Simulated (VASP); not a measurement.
Input of a VASP 6.6.1 run:

File POSCAR:

```
LiPS3
1.0
    5.4940389100      3.4625496200     -0.1207175600
    5.4585008500     -3.4061733800     -0.0255920400
    3.8099661400      0.0913036900     -5.3740972000
Li P S
2 2 6
Direct
    0.2588450000      0.7407360000      0.0025440000
    0.7403920000      0.2936390000      0.9925860000
    0.1047330000      0.1902490000      0.4080380000
    0.8360210000      0.8410460000      0.5907320000
    0.7601450000      0.2018390000      0.5177450000
    0.2085910000      0.7511830000      0.5140440000
    0.1809520000      0.2344740000      0.6370300000
    0.8209210000      0.7714630000      0.3209350000
    0.3388090000      0.3200750000      0.0782240000
    0.6653270000      0.7021880000      0.9458930000
```

The input INCAR.step1:

```
SYSTEM = LiPS3
  ALGO = Normal
  EDIFF = 1E-4
  ENCUT = 520
  GGA = PE
  ISMEAR = -5
  LASPH = .TRUE.
  LCHARG = .FALSE.
  LREAL = .FALSE.
  LWAVE = .TRUE.
  NELM = 100
  PREC = Accurate
  SIGMA = 0.0267
```

INCAR.step2

```
SYSTEM = LiPS3
  ALGO = Normal
  EDIFF = 1E-6
  ENCUT = 520
  ISIF = 2
  ISMEAR = 1
  ISTART = 1
  LASPH = .TRUE.
  LCHARG = .FALSE.
  LMIXTAU = .TRUE.
  LORBIT = 11
  LREAL = .FALSE.
  LWAVE = .FALSE.
  METAGGA = R2SCAN
  NELM = 100
  PREC = Accurate
  SIGMA = 0.0267
```

KPOINTS

```
Automatic mesh
0
Gamma
  4 4 4
  0 0.5 0
```

Potentials or basis: VASP PAW PBE potentials, release 64 (Li_sv, P, S).

Run with:

```console
$ cat potpaw_PBE.64/Li_sv/POTCAR potpaw_PBE.64/P/POTCAR potpaw_PBE.64/S/POTCAR > POTCAR
$ cp INCAR.step1 INCAR
$ mpirun -np 1 vasp_std > vasp.out
$ cp INCAR.step2 INCAR
$ mpirun -np 1 vasp_std > vasp.out
```

Problem. Estimate the largest force.

Solution. 4.579 eV/Å.

Problem. What does it give for the band gap on the k mesh?

Solution. 1.73 eV (least direct gap 1.78 eV).

Forces on the atoms (eV/Å):
```
Li  -0.002 -0.587  0.021
Li   0.068  0.787 -0.104
P    1.914  4.029 -1.038
P   -1.820  2.594  2.042
S   -0.513 -4.018  0.462
S    1.355 -0.972  0.652
S   -0.053 -0.128 -1.446
S    0.695 -0.998 -0.969
S   -1.167 -0.313  1.909
S   -0.476 -0.395 -1.530
```

Caveat: the PAW data sets were made with another functional, which shifts forces and pressure a little; a shifted mesh leaves out Γ, where band edges can lie. A k mesh can miss the band edges.

Timing: the r2SCAN single point behind this (10 atoms in its input) needed 13 min on one MPI rank of Intel Xeon Platinum 8488C (Sapphire Rapids). The host was shared with other jobs, which can slow a run.
